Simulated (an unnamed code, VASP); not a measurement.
**One calculation of MgW, two programs**

```
CELL_PARAMETERS angstrom
1.42486 0.82264 4.91690
-1.42486 0.82264 4.91690
0.00000 -1.64528 4.91690
ATOMIC_POSITIONS crystal
Mg 0.00000 0.00000 0.00000
W 0.50000 0.50000 0.50000
```

Alike in both runs: functional PBE; k mesh 18 × 18 × 18; occupations gaussian, width 0.1 eV; no spin polarisation.

The unnamed code relaxed the structure, and its values are those at the end. VASP's run is a single point on that final structure, the one shown.

|  | VASP | unnamed code |
| --- | --- | --- |
| version | VASP 6.6.1 | unnamed code |
| potentials or method | VASP PAW PBE potentials, release 64 (Mg, W_sv) | scalar-relativistic, plane waves, PAW |
| plane-wave cutoff (eV) | 520 | 420 |
| valence electrons in the cell | 16 | 24 |

|  | VASP | unnamed code | unnamed code less VASP |
| --- | --- | --- | --- |
| gap on the k mesh at the Fermi level (eV) | none | none | - |
| pressure (GPa) | 0.0 | 0.0 | -0.05 |

A gap of «none» marks a metal or a gap that the smearing closes. VASP's potentials hold 16 valence electrons a cell and the unnamed code's 24, so a difference there can come from the potentials and not from the codes.

Neither program's run includes spin-orbit coupling.

Time and hardware:

|  | unnamed code | VASP |
| --- | --- | --- |
| wall time | 44 s | not given |
| run on | 1 thread | 1 core |
| processor | Intel Xeon Platinum 8488C (Sapphire Rapids) | Intel Xeon Platinum 8259CL (Skylake/Cascade Lake) |
| launch command | `dft run input.yaml --threads 1 --pin off --max-ram 2560MiB --backend cpu --events-out ev --progress --plain --runs-dir out` | `mpirun -np 1 vasp_std > vasp.out` |

Each time is that of a single run on a host shared with other jobs, which can slow it. The unnamed code's time covers its whole relaxation, of 4 steps. The unnamed code was a development build. These times show the scale of the cost.
